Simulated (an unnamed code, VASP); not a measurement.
**Two plane-wave programs on Zr2F**

```
Zr F
1.0
     1.44237    0.83275    5.58463
    -1.44237    0.83275    5.58463
     0.00000   -1.66550    5.58463
Zr F
2 1
Direct
  0.74840 0.74840 0.74840
  0.58490 0.58490 0.58490
  0.00000 0.00000 0.00000
```

Alike in both runs: task relaxation of cell and atoms; functional PBE; k mesh 6 × 6 × 6; occupations gaussian, width 0.1 eV; no spin polarisation.

|  | VASP | unnamed code |
| --- | --- | --- |
| version | VASP 6.6.1 | unnamed code |
| potentials or method | VASP PAW PBE potentials, release 64 (Zr_sv, F), cutoff 600 eV | scalar-relativistic, plane waves, PAW |
| valence electrons in the cell | 31 | 31 |

|  | VASP | unnamed code | unnamed code less VASP |
| --- | --- | --- | --- |
| gap on the k mesh at the Fermi level, each at its own relaxed structure (eV) | none | none | - |
| relaxed volume (Å³/atom) | 17.75 | 17.81 | +0.056 |
| relaxed cell length with the largest relative difference (Å) | 6.247 | 6.251 | +0.0040 |

A gap of «none» marks a metal or a gap that the smearing closes.

The k mesh is coarse, so the values compare programs but aren't converged. Noted on VASP's run: the volume moved by over 15 %.

Run times:

- unnamed code: 34 s of wall time on 1 thread of an Arm Neoverse V1, started by `dft run input.yaml --threads 1 --pin off --max-ram 2560MiB --backend cpu --events-out ev --progress --plain --runs-dir out`.

Each time is that of a single run on a host shared with other jobs, which can slow it. The unnamed code's time covers its whole relaxation, of 10 steps. The unnamed code was a development build.
